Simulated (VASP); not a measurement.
# SnGe5 (P3m1) in VASP: settings compared

SnGe5 is run at these levels: PBE, r2SCAN; tasks: single point, relaxation of cell and atoms.

Everything below comes from runs of VASP 6.6.1. Logs are shortened: lines on timing, memory, paths and dates and some standing lists are left out, and cuts for length are marked.

### 1 The cell of the first run

Symmetry: P3m1, No. 156, trigonal system. Conventional cell: a = 4.198 Å, b = 4.198 Å, c = 10.214 Å, α = 90.00°, β = 90.00°, γ = 120.00°. Within 3.4 Å of Ge (site symmetry 3m) lie 3 Ge at 2.54 Å and 1 Sn at 2.69 Å. Within 3.3 Å of Ge (site symmetry 3m) lie 4 Ge at 2.50 to 2.54 Å. Ge (site symmetry 3m) has 1 Ge at 2.49 Å and 3 Sn at 2.62 Å within 3.3 Å. Within 3.3 Å of Ge (site symmetry 3m) lie 4 Ge at 2.50 to 2.54 Å. Ge (site symmetry 3m) has 4 Ge at 2.49 to 2.54 Å within 3.3 Å. Within 3.5 Å of Sn (site symmetry 3m) lie 4 Ge at 2.62 to 2.69 Å.

### 2 Single point, PBE

File INCAR:

```
SYSTEM = SnGe5
PREC     = Accurate       ! precision mode
ENCUT    = 520            ! plane-wave cutoff, eV
EDIFF    = 1E-6           ! SCF threshold, eV
ISMEAR   = -1             ! smearing method
SIGMA    = 0.02           ! smearing width, eV
LREAL    = .False.        ! projectors in reciprocal space
LASPH    = .True.         ! aspherical terms in the spheres
NELM     = 100            ! most SCF steps
ALGO     = Normal         ! electronic algorithm
ISIF     = 2              ! what is computed and relaxed
LWAVE    = .False.        ! write WAVECAR
LCHARG   = .False.        ! write CHGCAR
GGA      = PE             ! functional
NBANDS   = 51             ! bands
```

File KPOINTS:

```
Automatic mesh
0
Gamma
  6 6 2
  0 0 0
```

File POSCAR:

```
SnGe5
1.0
    4.1984127717      0.0000000000      0.0000000000
   -2.0992063859      3.6359321159      0.0000000000
    0.0000000000      0.0000000000     10.2137971410
Ge Sn
5 1
Direct
    0.0000000000      0.0000000000     -0.0137062231
    0.6666666667      0.3333333333      0.6658313781
    0.3333333333      0.6666666667      0.3469452623
    0.6666666667      0.3333333333      0.9108861367
    0.3333333333      0.6666666667      0.5907033189
    0.0000000000      0.0000000000      0.2493401270
```

Potentials or basis: VASP PAW PBE potentials, release 64 (Ge_d, Sn_d).

On the command line:

```
cat potpaw_PBE.64/Ge_d/POTCAR potpaw_PBE.64/Sn_d/POTCAR > POTCAR
mpirun -np 1 vasp_std > vasp.out
```

OUTCAR:

```text
SYSTEM = SnGe5
   PREC = Accurate
   ENCUT = 520
   EDIFF = 1E-6
   ISMEAR = -1
   LREAL = .False.
   LASPH = .True.
   NELM = 100
   ISIF = 2
   GGA = PE

 ion  position               nearest neighbor table
   1  0.000  0.000  0.986-   4 2.54   4 2.54   4 2.54   6 2.69
   2  0.667  0.333  0.666-   4 2.50   5 2.54   5 2.54   5 2.54
   3  0.333  0.667  0.347-   5 2.49   6 2.62   6 2.62   6 2.62
   4  0.667  0.333  0.911-   2 2.50   1 2.54   1 2.54   1 2.54
   5  0.333  0.667  0.591-   3 2.49   2 2.54   2 2.54   2 2.54
   6  0.000  0.000  0.249-   3 2.62   3 2.62   3 2.62   1 2.69

  LATTYP: Found a hexagonal cell.
 ALAT       =     4.1984127717
 C/A-ratio  =     2.4327758361

  Lattice vectors:

 A1 = (   4.1984127717,   0.0000000000,   0.0000000000)
 A2 = (  -2.0992063859,   3.6359321159,   0.0000000000)
 A3 = (   0.0000000000,   0.0000000000,  10.2137971410)

Analysis of symmetry for initial positions (statically):
=====================================================================
 Subroutine PRICEL returns:
 Original cell was already a primitive cell.

 Routine SETGRP: Setting up the symmetry group for a
 hexagonal supercell.

 Subroutine GETGRP returns: Found  6 space group operations
 (whereof  6 operations were pure point group operations)
 out of a pool of 24 trial point group operations.

The static configuration has the point symmetry C_3v.

Analysis of symmetry for dynamics (positions and initial velocities):
=====================================================================
 Subroutine PRICEL returns:
 Original cell was already a primitive cell.

 Routine SETGRP: Setting up the symmetry group for a
 hexagonal supercell.

 Subroutine GETGRP returns: Found  6 space group operations
 (whereof  6 operations were pure point group operations)
 out of a pool of 24 trial point group operations.

The dynamic configuration has the point symmetry C_3v.

 Subroutine INISYM returns: Found  6 space group operations
 (whereof  6 operations are pure point group operations),
 and found     1 'primitive' translations

----------------------------------------------------------------------------------------

                                     Primitive cell

  volume of cell :     155.9151

  direct lattice vectors                    reciprocal lattice vectors
     4.198412772  0.000000000  0.000000000     0.238185251  0.137516319  0.000000000
    -2.099206386  3.635932116  0.000000000     0.000000000  0.275032638  0.000000000
     0.000000000  0.000000000 10.213797141     0.000000000  0.000000000  0.097906781

  length of vectors
     4.198412772  4.198412772 10.213797141     0.275032638  0.275032638  0.097906781

  position of ions in fractional coordinates (direct lattice)
     0.000000000  0.000000000  0.986293777
     0.666666667  0.333333333  0.665831378
     0.333333333  0.666666667  0.346945262
     0.666666667  0.333333333  0.910886137
     0.333333333  0.666666667  0.590703319
     0.000000000  0.000000000  0.249340127

  ion indices of the primitive-cell ions
   primitive index   ion index
                 1           1
                 2           2
                 3           3
                 4           4
                 5           5
                 6           6

----------------------------------------------------------------------------------------

 KPOINTS: Automatic mesh

Automatic generation of k-mesh.
 Grid dimensions read from file:
 generate k-points for:    6    6    2

 Generating k-lattice:

  Cartesian coordinates                     Fractional coordinates (reciprocal lattice)
     0.039697542  0.022919386  0.000000000     0.166666667 -0.000000000  0.000000000
     0.000000000  0.045838773  0.000000000     0.000000000  0.166666667  0.000000000
     0.000000000  0.000000000  0.048953391     0.000000000  0.000000000  0.500000000

  Length of vectors
     0.045838773  0.045838773  0.048953391

  Shift w.r.t. Gamma in fractional coordinates (k-lattice)
     0.000000000  0.000000000  0.000000000

 Subroutine IBZKPT returns following result:
 ===========================================

 Found     14 irreducible k-points:

 Following reciprocal coordinates:
            Coordinates               Weight
  0.000000  0.000000  0.000000      1.000000
  0.166667  0.000000  0.000000      6.000000
  0.333333  0.000000  0.000000      6.000000
  0.500000  0.000000  0.000000      3.000000
  0.166667  0.166667  0.000000      6.000000
  0.333333  0.166667  0.000000     12.000000
  0.333333  0.333333  0.000000      2.000000
  0.000000  0.000000  0.500000      1.000000
  0.166667  0.000000  0.500000      6.000000
  0.333333  0.000000  0.500000      6.000000
  0.500000  0.000000  0.500000      3.000000
  0.166667  0.166667  0.500000      6.000000
  0.333333  0.166667  0.500000     12.000000
  0.333333  0.333333  0.500000      2.000000
   k-points           NKPTS =     14   k-points in BZ     NKDIM =     14   number of bands    NBANDS=     51
   number of dos      NEDOS =    301   number of ions     NIONS =      6
   total plane-waves  NPLWV =  81920
   dimension x,y,z NGX =    32 NGY =   32 NGZ =   80
   dimension x,y,z NGXF=    64 NGYF=   64 NGZF=  160
   ions per type =               5   1
   NGX,Y,Z   is equivalent  to a cutoff of  12.67, 12.67, 13.02 a.u.
   NGXF,Y,Z  is equivalent  to a cutoff of  25.34, 25.34, 26.04 a.u.
 SYSTEM =  SnGe5
   PREC   = accura    normal or accurate (medium, high low for compatibility)
   ISTART =      0    job   : 0-new  1-cont  2-samecut
   ICHARG =      2    charge: 1-file 2-atom 10-const
   ISPIN  =      1    spin polarized calculation?
   LNONCOLLINEAR =      F non collinear calculations
   LSORBIT =      F    spin-orbit coupling
   LASPH  =      T    aspherical Exc in radial PAW
   ENCUT  =  520.0 eV  38.22 Ry    6.18 a.u.   7.81  7.81 18.99*2*pi/ulx,y,z
   NELM   =    100;   NELMIN=  2; NELMDL= -5     # of ELM steps
   EDIFF  = 0.1E-05   stopping-criterion for ELM
   LREAL  =      F    real-space projection
   EDIFFG = 0.1E-04   stopping-criterion for IOM
   NSW    =      0    number of steps for IOM
   IBRION =     -1    ionic relax: 0-MD 1-quasi-New 2-CG
   NFREE  =      0    steps in history (QN), initial steepest desc. (CG)
   ISIF   =      2    stress and relaxation
   ISYM   =      2    0-nonsym 1-usesym 2-fastsym
   POTIM  = 0.5000    time-step for ionic-motion
   TEBEG  =    0.0;   TEEND  =   0.0 temperature during run
   PSTRESS=    0.0 pullay stress
   NELECT =      84.0000    total number of electrons
   NUPDOWN=      -1.0000    fix difference up-down
   EMIN   =  10.00;   EMAX   =-10.00  energy-range for DOS
   EFERMI =   0.00;   METHOD = LEGACY
   ISMEAR =    -1;   SIGMA  =   0.02  broadening in eV -4-tet -1-fermi 0-gaus
   EFERMI_NEDOS =   21; number of points for ismear=-14 and -15
   IALGO  =     38    algorithm
   IMIX   =      4    mixing-type and parameters
     AMIX     =   0.40;   BMIX     =  1.00
     AMIX_MAG =   1.60;   BMIX_MAG =  1.00
  volume/ion in A,a.u.               =      25.99       175.36
  Fermi-wavevector in a.u.,A,eV,Ry     =   1.332105  2.517314 24.143599  1.774504
  Thomas-Fermi vector in A             =   2.461065
   LORBIT       =      0    0 simple, 1 ext, 2 COOP (PROOUT), +10 PAW based schemes
   GGA     = PE    functional components
   LHFCALC =     F    Hartree Fock is set to
   AEXX    =    0.0000 exact exchange contribution
   IVDW    =     0    specifies the selected vdW correction
   LEPSILON=     F    determine dielectric tensor
   LRPA    =     F    only Hartree local field effects (RPA)
 non-spin polarized calculation
  energy-cutoff  :      520.00
  volume of cell :      155.92
 maximum number of plane-waves:      4219
 NGX is ok and might be reduce to    32
   NGX = 15   NGY = 15   NGZ = 37

 number of electron      84.0000023 magnetization

 Free energy of the ion-electron system (eV)
  ---------------------------------------------------
  ext. energy  EPLUGINS =         0.00000000
  ---------------------------------------------------
  free energy    TOTEN  =       -26.17340399 eV

  energy without entropy =      -26.17220427  energy(sigma->0) =      -26.17280413

 E-fermi :   4.4953     XC(G=0):  -9.4389

 val. band max:        4.4671832580   @ k =   0.0000   0.0000   0.5000
 cond. band min:       4.5331706328   @ k =   0.5000   0.0000   0.5000
 fundamental gap:      0.0659873748
 Fermi energy:         4.4953305799

 k-point     1 :       0.0000    0.0000    0.0000
  band No.  band energies     occupation
      1     -20.1966      2.00000
      2     -20.1966      2.00000
      3     -20.1885      2.00000
      4     -20.1885      2.00000
      5     -20.1884      2.00000
      6     -20.1513      2.00000
[... 43 lines left out ...]
     50       8.0346      0.00000
     51       8.3957      0.00000

 k-point     2 :       0.1667    0.0000    0.0000
  band No.  band energies     occupation
      1     -20.2097      2.00000
      2     -20.2034      2.00000
      3     -20.1946      2.00000
      4     -20.1931      2.00000
      5     -20.1855      2.00000
      6     -20.1447      2.00000
[... 43 lines left out ...]
     50       8.5595      0.00000
     51       8.6490      0.00000

 k-point     3 :       0.3333    0.0000    0.0000
  band No.  band energies     occupation
      1     -20.2200      2.00000
      2     -20.2105      2.00000
      3     -20.2040      2.00000
      4     -20.1928      2.00000
      5     -20.1887      2.00000
      6     -20.1481      2.00000
[... 43 lines left out ...]
     50       9.3827      0.00000
     51       9.7289      0.00000
[... 487 lines left out ...]
 k-point    13 :       0.3333    0.1667    0.5000
  band No.  band energies     occupation
      1     -20.2231      2.00000
      2     -20.2201      2.00000
      3     -20.2168      2.00000
      4     -20.1909      2.00000
      5     -20.1778      2.00000
      6     -20.1479      2.00000
[... 43 lines left out ...]
     50       9.4072      0.00000
     51       9.7497      0.00000

 k-point    14 :       0.3333    0.3333    0.5000
  band No.  band energies     occupation
      1     -20.2295      2.00000
      2     -20.2250      2.00000
      3     -20.2217      2.00000
      4     -20.1886      2.00000
      5     -20.1755      2.00000
      6     -20.1408      2.00000
[... 43 lines left out ...]
     50       9.8366      0.00000
     51       9.8632      0.00000

------------------------ aborting loop because EDIFF is reached ----------------------------------------

  FORCE on cell =-STRESS in cart. coord.  units (eV):
  Direction    XX          YY          ZZ          XY          YZ          ZX
  --------------------------------------------------------------------------------------
  -------------------------------------------------------------------------------------
  Total        0.0039936      0.0039936     -0.0187146     -0.0000000      0.0000000      0.0000000
  in kB        0.0410382      0.0410382     -0.1923101     -0.0000000      0.0000000      0.0000000
  external PRESSURE =      -0.0367446 kB  Pullay stress =       0.0000000 kB

 VOLUME and BASIS-vectors are now :
 -----------------------------------------------------------------------------
  energy-cutoff  :      520.00
  volume of cell :      155.92
      direct lattice vectors                 reciprocal lattice vectors
     4.198412772  0.000000000  0.000000000     0.238185251  0.137516319  0.000000000
    -2.099206386  3.635932116  0.000000000     0.000000000  0.275032638  0.000000000
     0.000000000  0.000000000 10.213797141     0.000000000  0.000000000  0.097906781

 POSITION                                       TOTAL-FORCE (eV/Angst)
 -----------------------------------------------------------------------------------
      0.00000      0.00000     10.07380        -0.000000      0.000000      0.001561
      2.09921      1.21198      6.80067        -0.000000      0.000000     -0.000163
     -0.00000      2.42395      3.54363         0.000000      0.000000     -0.002055
      2.09921      1.21198      9.30361         0.000000      0.000000     -0.000078
     -0.00000      2.42395      6.03332        -0.000000     -0.000000     -0.001648
      0.00000      0.00000      2.54671        -0.000000     -0.000000      0.002382
 -----------------------------------------------------------------------------------
    total drift:                               -0.000001     -0.000001      0.000361

  FREE ENERGIE OF THE ION-ELECTRON SYSTEM (eV)
  ---------------------------------------------------
  free  energy   TOTEN  =       -26.1734039894 eV

  energy  without entropy=      -26.1722042699  energy(sigma->0) =      -26.17280413
```

Run time: 77 s. Hardware: 1 thread of Oxide Virtual Turin-like, shared host; peak memory 0.27 GiB.

Results:

| Property | Result |
| --- | --- |
| Free energy | -26.1734 eV |
| Pressure | 0.0 GPa |
| Band gap on the k mesh | zero (bands 42 and 43 overlap by 0.19 eV) |

Forces in eV/Å, atoms in the order of the input:
```
Ge   0.000  0.000  0.002
Ge   0.000  0.000  0.000
Ge   0.000  0.000 -0.002
Ge   0.000  0.000  0.000
Ge   0.000  0.000 -0.002
Sn   0.000  0.000  0.002
```

Levels at points of the mesh, in eV from the Fermi level:
```csv
k point,band 39,band 40,band 41,band 42,band 43,band 44,band 45,band 46
"(0.00, 0.00, 0.00)",-0.84,-0.84,-0.31,0.17,0.24,0.24,0.88,2.54
"(0.50, 0.00, 0.00)",-2.67,-2.56,-1.81,-1.42,0.79,0.96,1.32,1.84
"(0.00, 0.00, 0.50)",-0.60,-0.60,-0.28,-0.03,-0.03,0.22,1.42,3.05
"(0.50, 0.00, 0.50)",-2.59,-2.23,-1.13,-1.08,0.04,0.91,1.41,2.61
```

Caveat: semilocal functionals underestimate gaps, and a narrow one can read as zero; spin-orbit coupling is left out, which moves the levels of the heavy elements.

### 3 Single point, r2SCAN

This run uses another cell than the first one, of 24.91 Å³/atom.

File POSCAR:

```
SnGe5
1.0
    4.1392549181      0.0000000000      0.0000000000
   -2.0696274591      3.5846999118      0.0000000000
    0.0000000000      0.0000000000     10.0727187474
Ge Sn
5 1
Direct
    0.0000000000      0.0000000000     -0.0136608576
    0.6666666667      0.3333333333      0.6660039987
    0.3333333333      0.6666666667      0.3471034973
    0.6666666667      0.3333333333      0.9105678079
    0.3333333333      0.6666666667      0.5905532326
    0.0000000000      0.0000000000      0.2494323209
```

File INCAR.step1:

```
  ALGO = Normal
  EDIFF = 1E-4
  ENCUT = 520
  GGA = PE
  ISMEAR = -1
  LASPH = T
  LCHARG = F
  LREAL = F
  LWAVE = T
  NBANDS = 51
  NELM = 100
  PREC = Accurate
  SIGMA = 0.02
```

File INCAR.step2:

```
  ALGO = Normal
  EDIFF = 1E-7
  ENCUT = 520
  ISIF = 2
  ISMEAR = -1
  ISTART = 1
  LASPH = T
  LCHARG = F
  LMIXTAU = T
  LREAL = F
  LWAVE = F
  METAGGA = R2SCAN
  NBANDS = 51
  NELM = 100
  PREC = Accurate
  SIGMA = 0.02
```

File KPOINTS:

```
k-points
0
Gamma
  6 6 2
```

Potentials or basis: VASP PAW PBE potentials, release 64 (Ge_d, Sn_d).

On the command line:

```
cat potpaw_PBE.64/Ge_d/POTCAR potpaw_PBE.64/Sn_d/POTCAR > POTCAR
cp INCAR.step1 INCAR
mpirun -np 1 vasp_std > vasp.out
cp INCAR.step2 INCAR
mpirun -np 1 vasp_std > vasp.out
```

It took 7.6 min on 1 thread of Oxide Virtual Turin-like, shared host; peak memory 0.31 GiB.

Results (log left out):

- Free energy: -93.7949 eV
- Pressure: 0.0 GPa
- Largest force: 0.010 eV/Å
- Band gap on the k mesh: zero (bands 42 and 43 overlap by 0.18 eV)

Forces in eV/Å, atoms in the order of the input:
```
Ge   0.000  0.000  0.000
Ge   0.000  0.000 -0.010
Ge   0.000  0.000 -0.008
Ge   0.000  0.000  0.008
Ge   0.000  0.000  0.010
Sn   0.000  0.000  0.000
```

Levels at points of the mesh, in eV from the Fermi level:
```tsv
k point	band 39	band 40	band 41	band 42	band 43	band 44	band 45	band 46
(0.00, 0.00, 0.00)	-1.05	-0.41	-0.16	0.09	0.15	0.15	1.27	2.60
(0.50, 0.00, 0.00)	-3.02	-2.91	-2.13	-1.69	0.84	1.02	1.50	2.09
(0.00, 0.00, 0.50)	-0.78	-0.78	-0.15	-0.15	-0.09	0.44	1.81	3.16
(0.50, 0.00, 0.50)	-2.98	-2.58	-1.38	-1.31	0.27	0.96	1.53	2.80
```

Caveat: semilocal functionals underestimate gaps, and a narrow one can read as zero; the PAW data sets were made with another functional, which shifts forces and pressure a little; spin-orbit coupling is left out, which moves the levels of the heavy elements.

[end of part 1 of 2]

The gap in the log of VASP goes by the Fermi energy; the results here count the filled bands.